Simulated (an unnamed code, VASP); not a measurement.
# AlNi2: VASP beside the unnamed code

INCAR

```
ALGO = Normal ; EDIFF = 1E-6
ENCUT = 600 ; GGA = PE
GGA_COMPAT = F ; ISIF = 2
ISMEAR = 0 ; LASPH = T
LCHARG = F ; LREAL = F
LWAVE = F ; NBANDS = 18
NELM = 120 ; PREC = Accurate
SIGMA = 0.1
```

Contents of KPOINTS:

```
k-points
0
Gamma
  6 6 6
```

POSCAR

```
AlNi2
1.0
    1.3354826661      0.7710412768      5.8044990711
   -1.3354826661      0.7710412768      5.8044990711
    0.0000000000     -1.5420825535      5.8044990711
Al Ni
1 2
Direct
    0.9999099757      0.9999099757      0.9999099757
    0.4421514365      0.4421514365      0.4421514365
    0.2240080450      0.2240080450      0.2240080450
```

Input for the unnamed code:

```yaml
crystal:
  lattice:
    - [1.3354826661, 0.7710412768, 5.8044990711]
    - [-1.3354826661, 0.7710412768, 5.8044990711]
    - [0.0, -1.5420825535, 5.8044990711]
  atoms:
    - { symbol: Al, position: [0.9999099757, 0.9999099757, 0.9999099757] }
    - { symbol: Ni, position: [0.4421514365, 0.4421514365, 0.4421514365] }
    - { symbol: Ni, position: [0.224008045, 0.224008045, 0.224008045] }
basis:
  ecutwfc: 420
kpoints:
  mp_grid: { grid: [6, 6, 6] }
hamiltonian:
  xc: pbe
scf:
  occupations: { method: gaussian, width: 0.1 }
  lower_state_search: "off"
output:
  forces: true
  stress: true
  eigenvalues: true
```

Change from the starting cell: the structure that the rattled cell fell into.

Alike in both runs: task single point; functional PBE; k mesh 6 × 6 × 6; occupations gaussian, width 0.1 eV; no spin polarisation.

|  | VASP | unnamed code |
| --- | --- | --- |
| version | VASP 6.6.1 | unnamed code |
| potentials or method | VASP PAW PBE potentials, release 64 (Al, Ni), cutoff 600 eV | scalar-relativistic, plane waves, PAW |
| valence electrons in the cell | 23 | 39 |

```csv
,VASP,unnamed code,unnamed code less VASP
gap on the k mesh at the Fermi level (eV),none,none,-
pressure (GPa),0.1,0.0,-0.17
"traceless stress, the component that is largest in VASP (GPa)",0.41,0.51,+0.090
rms of the force components (eV/Å),0.014,0.009,-0.0047
```

Atom by atom the forces differ by 0.005 eV/Å (rms over components). A gap of «none» marks a metal or a gap that the smearing closes. VASP's potentials hold 23 valence electrons a cell and the unnamed code's 39, so a difference there can come from the potentials and not from the codes.

The k mesh is coarse, so the values compare programs but aren't converged.

Time and hardware:

|  | VASP | unnamed code |
| --- | --- | --- |
| wall time | not given | 1.3 s |
| run on | 1 core | 1 thread |
| processor | AMD EPYC 7R13 | Intel Xeon 6975P-C (Granite Rapids) |
| launch command | `mpirun -np 1 vasp_std > vasp.out` | `dft run input.yaml --threads 1 --pin off --max-ram 2560MiB --backend cpu --events-out ev --progress --plain --runs-dir out` |

Each time is that of a single run on a shared host, so it is rough. A run may also have computed things that aren't shown. The unnamed code was a development build. These times show the scale of the cost.
